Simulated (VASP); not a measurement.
# H2 in VASP: a series of runs

H2 is run at these levels: LDA; tasks: single point.

Program: VASP 6.6.1. These are calculated values, not measurements. Logs are shortened: lines on timing, memory, paths and dates and some standing lists are left out, and cuts for length are marked.

## Step 1: The cell of the first run

The cell holds a molecule in a box, 2 atoms: a = 12.000 Å, b = 12.200 Å, c = 12.400 Å, α = 90.00°, β = 90.00°, γ = 90.00°.

## Step 2: Single point, LDA

Input file INCAR:

```
  PREC = Accurate
  ENCUT = 400
  EDIFF = 1E-6
  ISMEAR = 0
  SIGMA = 0.01
  LREAL = F
  LASPH = T
  NELM = 120
  ALGO = Normal
  ISIF = 2
  LWAVE = F
  LCHARG = T
  GGA = CA
  LELF = T
  LVHAR = T
  NBANDS = 8
  GGA_COMPAT = F
  NELMDL = -8
```

Input file KPOINTS:

```
regular mesh
0
Gamma
  1 1 1
```

Input file POSCAR:

```
H
1.0
   12.0000000000      0.0000000000      0.0000000000
    0.0000000000     12.2000000000      0.0000000000
    0.0000000000      0.0000000000     12.4000000000
H
2
Direct
    0.5000000000      0.5000000000      0.4691464045
    0.5000000000      0.5000000000      0.5308535955
```

Potentials or basis: VASP PAW LDA potentials, release 64 (H).

The run is started by

```
$ cat potpaw_LDA.64/H/POTCAR > POTCAR
$ mpirun -np 1 vasp_gam > vasp.out
```

OUTCAR:

```text
PREC = Accurate
   ENCUT = 400
   EDIFF = 1E-6
   ISMEAR = 0
   LREAL = F
   LASPH = T
   NELM = 120
   ISIF = 2
   GGA = CA
   NELMDL = -8

 ion  position               nearest neighbor table
   1  0.500  0.500  0.469-   2 0.77
   2  0.500  0.500  0.531-   1 0.77

  LATTYP: Found a simple orthorhombic cell.
 ALAT       =    12.0000000000
 B/A-ratio  =     1.0166666667
 C/A-ratio  =     1.0333333333

  Lattice vectors:

 A1 = (  12.0000000000,   0.0000000000,   0.0000000000)
 A2 = (   0.0000000000,  12.2000000000,   0.0000000000)
 A3 = (   0.0000000000,   0.0000000000,  12.4000000000)

Analysis of symmetry for initial positions (statically):
=====================================================================
 Subroutine PRICEL returns:
 Original cell was already a primitive cell.

 Routine SETGRP: Setting up the symmetry group for a
 simple orthorhombic supercell.

 Subroutine GETGRP returns: Found  8 space group operations
 (whereof  8 operations were pure point group operations)
 out of a pool of  8 trial point group operations.

The static configuration has the point symmetry D_2h.

Analysis of symmetry for dynamics (positions and initial velocities):
=====================================================================
 Subroutine PRICEL returns:
 Original cell was already a primitive cell.

 Routine SETGRP: Setting up the symmetry group for a
 simple orthorhombic supercell.

 Subroutine GETGRP returns: Found  8 space group operations
 (whereof  8 operations were pure point group operations)
 out of a pool of  8 trial point group operations.

The dynamic configuration has the point symmetry D_2h.

 Subroutine INISYM returns: Found  8 space group operations
 (whereof  8 operations are pure point group operations),
 and found     1 'primitive' translations

----------------------------------------------------------------------------------------

                                     Primitive cell

  volume of cell :    1815.3600

  direct lattice vectors                    reciprocal lattice vectors
    12.000000000  0.000000000  0.000000000     0.083333333  0.000000000  0.000000000
     0.000000000 12.200000000  0.000000000     0.000000000  0.081967213  0.000000000
     0.000000000  0.000000000 12.400000000     0.000000000  0.000000000  0.080645161

  length of vectors
    12.000000000 12.200000000 12.400000000     0.083333333  0.081967213  0.080645161

  position of ions in fractional coordinates (direct lattice)
     0.500000000  0.500000000  0.469146405
     0.500000000  0.500000000  0.530853595

  ion indices of the primitive-cell ions
   primitive index   ion index
                 1           1
                 2           2

----------------------------------------------------------------------------------------

 KPOINTS: regular mesh

Automatic generation of k-mesh.
 Grid dimensions read from file:
 generate k-points for:    1    1    1

 Generating k-lattice:

  Cartesian coordinates                     Fractional coordinates (reciprocal lattice)
     0.083333333  0.000000000  0.000000000     1.000000000  0.000000000  0.000000000
     0.000000000  0.081967213  0.000000000     0.000000000  1.000000000  0.000000000
     0.000000000  0.000000000  0.080645161     0.000000000  0.000000000  1.000000000

  Length of vectors
     0.083333333  0.081967213  0.080645161

  Shift w.r.t. Gamma in fractional coordinates (k-lattice)
     0.000000000  0.000000000  0.000000000

 Subroutine IBZKPT returns following result:
 ===========================================

 Found      1 irreducible k-points:

 Following reciprocal coordinates:
            Coordinates               Weight
  0.000000  0.000000  0.000000      1.000000
   k-points           NKPTS =      1   k-points in BZ     NKDIM =      1   number of bands    NBANDS=      8
   number of dos      NEDOS =    301   number of ions     NIONS =      2
   total plane-waves  NPLWV = 537600
   dimension x,y,z NGX =    80 NGY =   80 NGZ =   84
   dimension x,y,z NGXF=   160 NGYF=  160 NGZF=  168
   ions per type =               2
   NGX,Y,Z   is equivalent  to a cutoff of  11.08, 10.90, 11.26 a.u.
   NGXF,Y,Z  is equivalent  to a cutoff of  22.17, 21.80, 22.52 a.u.
 SYSTEM =  unknown system
   PREC   = accura    normal or accurate (medium, high low for compatibility)
   ISTART =      0    job   : 0-new  1-cont  2-samecut
   ICHARG =      2    charge: 1-file 2-atom 10-const
   ISPIN  =      1    spin polarized calculation?
   LNONCOLLINEAR =      F non collinear calculations
   LSORBIT =      F    spin-orbit coupling
   LASPH  =      T    aspherical Exc in radial PAW
   ENCUT  =  400.0 eV  29.40 Ry    5.42 a.u.  19.57 19.90 20.22*2*pi/ulx,y,z
   NELM   =    120;   NELMIN=  2; NELMDL= -8     # of ELM steps
   EDIFF  = 0.1E-05   stopping-criterion for ELM
   LREAL  =      F    real-space projection
[... 7 lines left out ...]
   TEBEG  =    0.0;   TEEND  =   0.0 temperature during run
   PSTRESS=    0.0 pullay stress
   NELECT =       2.0000    total number of electrons
   NUPDOWN=      -1.0000    fix difference up-down
   EMIN   =  10.00;   EMAX   =-10.00  energy-range for DOS
   EFERMI =   0.00;   METHOD = LEGACY
   ISMEAR =     0;   SIGMA  =   0.01  broadening in eV -4-tet -1-fermi 0-gaus
   EFERMI_NEDOS =   21; number of points for ismear=-14 and -15
   IALGO  =     38    algorithm
   IMIX   =      4    mixing-type and parameters
     AMIX     =   0.40;   BMIX     =  1.00
     AMIX_MAG =   1.60;   BMIX_MAG =  1.00
  volume/ion in A,a.u.               =     907.68      6125.33
  Fermi-wavevector in a.u.,A,eV,Ry     =   0.169082  0.319519  0.388973  0.028589
  Thomas-Fermi vector in A             =   0.876804
   LORBIT       =      0    0 simple, 1 ext, 2 COOP (PROOUT), +10 PAW based schemes
   GGA     = CA    functional components
   LHFCALC =     F    Hartree Fock is set to
   AEXX    =    0.0000 exact exchange contribution
   IVDW    =     0    specifies the selected vdW correction
   LEPSILON=     F    determine dielectric tensor
   LRPA    =     F    only Hartree local field effects (RPA)
 non-spin polarized calculation
 Gauss-broadening in eV      SIGMA  =   0.01
  energy-cutoff  :      400.00
  volume of cell :     1815.36
 maximum number of plane-waves:     16475
 NGX is ok and might be reduce to    80

 number of electron       1.9999996 magnetization

 Free energy of the ion-electron system (eV)
  ---------------------------------------------------
  ext. energy  EPLUGINS =         0.00000000
  ---------------------------------------------------
  free energy    TOTEN  =        -6.68619372 eV

  energy without entropy =       -6.68619372  energy(sigma->0) =       -6.68619372

 E-fermi : -10.0661     XC(G=0):  -0.2161

 val. band max:      -10.1318190019   @ k =   0.0000   0.0000   0.0000
 cond. band min:      -0.0949925035   @ k =   0.0000   0.0000   0.0000
 fundamental gap:     10.0368264984
 Fermi energy:       -10.0660818214

 k-point     1 :       0.0000    0.0000    0.0000
  band No.  band energies     occupation
      1     -10.1318      2.00000
      2      -0.0950      0.00000
      3       0.2524      0.00000
      4       0.7251      0.00000
      5       0.7488      0.00000
      6       0.8718      0.00000
      7       0.9380      0.00000
      8       0.9787      0.00000

------------------------ aborting loop because EDIFF is reached ----------------------------------------

  FORCE on cell =-STRESS in cart. coord.  units (eV):
  Direction    XX          YY          ZZ          XY          YZ          ZX
  --------------------------------------------------------------------------------------
  -------------------------------------------------------------------------------------
  Total       -0.1152117     -0.1160277     -0.1095190      0.0000000      0.0000000      0.0000000
  in kB       -0.1016821     -0.1024022     -0.0966579      0.0000000      0.0000000      0.0000000
  external PRESSURE =      -0.1002474 kB  Pullay stress =       0.0000000 kB

 VOLUME and BASIS-vectors are now :
 -----------------------------------------------------------------------------
  energy-cutoff  :      400.00
  volume of cell :     1815.36
      direct lattice vectors                 reciprocal lattice vectors
    12.000000000  0.000000000  0.000000000     0.083333333  0.000000000  0.000000000
     0.000000000 12.200000000  0.000000000     0.000000000  0.081967213  0.000000000
     0.000000000  0.000000000 12.400000000     0.000000000  0.000000000  0.080645161

 POSITION                                       TOTAL-FORCE (eV/Angst)
 -----------------------------------------------------------------------------------
      6.00000      6.10000      5.81742         0.000000     -0.000000     -0.045119
      6.00000      6.10000      6.58258         0.000000      0.000000      0.045119
 -----------------------------------------------------------------------------------
    total drift:                                0.000000      0.000000      0.000000

  FREE ENERGIE OF THE ION-ELECTRON SYSTEM (eV)
  ---------------------------------------------------
  free  energy   TOTEN  =        -6.6861937185 eV

  energy  without entropy=       -6.6861937185  energy(sigma->0) =       -6.68619372
```

Wall time 55 s (1 thread of Intel Xeon 8481C, shared host); peak memory 0.55 GiB.

What came out:

- Free energy: -6.6862 eV
- Largest force: 0.045 eV/Å
- Gap between the frontier levels: 10.04 eV

Forces on the atoms (eV/Å):
```
H    0.000  0.000 -0.045
H    0.000  0.000  0.045
```

Levels at points of the mesh, in eV from the valence-band top:
| k point | band 1 | band 2 | band 3 | band 4 | band 5 |
| --- | --- | --- | --- | --- | --- |
| (0.00, 0.00, 0.00) | 0.00 | 10.04 | 10.38 | 10.86 | 10.88 |

## Step 3: Single point, LDA

Input file INCAR:

```
SYSTEM = H
ALGO = Normal
EDIFF = 1E-6
ENCUT = 400
GGA_COMPAT = .FALSE.
ISIF = 2
ISMEAR = 0
LASPH = .TRUE.
LCHARG = .TRUE.
LELF = .TRUE.
LREAL = .FALSE.
LVHAR = .TRUE.
LWAVE = .FALSE.
NBANDS = 8
NELM = 120
NELMDL = -8
PREC = Accurate
SIGMA = 0.01
```

Input file KPOINTS:

```
k-points
0
G
  1 1 1
  0 0 0
```

POSCAR is that of step 2.

Potentials or basis: VASP PAW LDA potentials, release 64 (H).

The run is started by

```
$ cat potpaw_LDA.64/H/POTCAR > POTCAR
$ mpirun -np 1 vasp_gam > vasp.out
```

OUTCAR:

```text
SYSTEM = H
   EDIFF = 1E-6
   ENCUT = 400
   ISIF = 2
   ISMEAR = 0
   LASPH = .TRUE.
   LREAL = .FALSE.
   NELM = 120
   NELMDL = -8
   PREC = Accurate

 ion  position               nearest neighbor table
   1  0.500  0.500  0.469-   2 0.77
   2  0.500  0.500  0.531-   1 0.77

  LATTYP: Found a simple orthorhombic cell.
 ALAT       =    12.0000000000
 B/A-ratio  =     1.0166666667
 C/A-ratio  =     1.0333333333

  Lattice vectors:

 A1 = (  12.0000000000,   0.0000000000,   0.0000000000)
 A2 = (   0.0000000000,  12.2000000000,   0.0000000000)
 A3 = (   0.0000000000,   0.0000000000,  12.4000000000)

Analysis of symmetry for initial positions (statically):
=====================================================================
 Subroutine PRICEL returns:
 Original cell was already a primitive cell.

 Routine SETGRP: Setting up the symmetry group for a
 simple orthorhombic supercell.

[... 135 lines left out ...]
 Free energy of the ion-electron system (eV)
  ---------------------------------------------------
  ext. energy  EPLUGINS =         0.00000000
  ---------------------------------------------------
  free energy    TOTEN  =        -6.68619372 eV

  energy without entropy =       -6.68619372  energy(sigma->0) =       -6.68619372

 E-fermi : -10.0661     XC(G=0):  -0.2161

 val. band max:      -10.1318190019   @ k =   0.0000   0.0000   0.0000
 cond. band min:      -0.0949925035   @ k =   0.0000   0.0000   0.0000
 fundamental gap:     10.0368264984
 Fermi energy:       -10.0660818214

 k-point     1 :       0.0000    0.0000    0.0000
  band No.  band energies     occupation
      1     -10.1318      2.00000
      2      -0.0950      0.00000
      3       0.2524      0.00000
      4       0.7251      0.00000
      5       0.7488      0.00000
      6       0.8718      0.00000
      7       0.9380      0.00000
      8       0.9787      0.00000

------------------------ aborting loop because EDIFF is reached ----------------------------------------

  FORCE on cell =-STRESS in cart. coord.  units (eV):
  Direction    XX          YY          ZZ          XY          YZ          ZX
  --------------------------------------------------------------------------------------
  -------------------------------------------------------------------------------------
  Total       -0.1152117     -0.1160277     -0.1095190      0.0000000      0.0000000      0.0000000
  in kB       -0.1016821     -0.1024022     -0.0966579      0.0000000      0.0000000      0.0000000
  external PRESSURE =      -0.1002474 kB  Pullay stress =       0.0000000 kB

 VOLUME and BASIS-vectors are now :
 -----------------------------------------------------------------------------
  energy-cutoff  :      400.00
  volume of cell :     1815.36
      direct lattice vectors                 reciprocal lattice vectors
    12.000000000  0.000000000  0.000000000     0.083333333  0.000000000  0.000000000
     0.000000000 12.200000000  0.000000000     0.000000000  0.081967213  0.000000000
     0.000000000  0.000000000 12.400000000     0.000000000  0.000000000  0.080645161

 POSITION                                       TOTAL-FORCE (eV/Angst)
 -----------------------------------------------------------------------------------
      6.00000      6.10000      5.81742         0.000000     -0.000000     -0.045119
      6.00000      6.10000      6.58258         0.000000      0.000000      0.045119
 -----------------------------------------------------------------------------------
    total drift:                                0.000000      0.000000      0.000000

  FREE ENERGIE OF THE ION-ELECTRON SYSTEM (eV)
  ---------------------------------------------------
  free  energy   TOTEN  =        -6.6861937185 eV

  energy  without entropy=       -6.6861937185  energy(sigma->0) =       -6.68619372
```

stdout:

```text
POSCAR found type information on POSCAR H
 POSCAR found :  1 types and       2 ions
 scaLAPACK will be used
 LDA part: xc-table for (Slater(with rela. corr.)+CA(PZ))
 , standard interpolation
 POSCAR, INCAR and KPOINTS ok, starting setup
 FFT: planning ... GRIDC
 FFT: planning ... GRID_SOFT
 FFT: planning ... GRID
 WAVECAR not read
 entering main loop
```

Wall time 49 s (1 thread of Intel Xeon 8481C, shared host); peak memory 0.55 GiB.

Results:

```
Free energy                     : -6.6862 eV
Largest force                   : 0.045 eV/Å
Gap between the frontier levels : 10.04 eV
```

Forces in eV/Å, atoms in the order of the input:
```
H    0.000  0.000 -0.045
H    0.000  0.000  0.045
```

Levels at points of the mesh, in eV from the valence-band top:
```
           k point  band 1  band 2  band 3  band 4  band 5
(0.00, 0.00, 0.00)    0.00   10.04   10.38   10.86   10.88
```
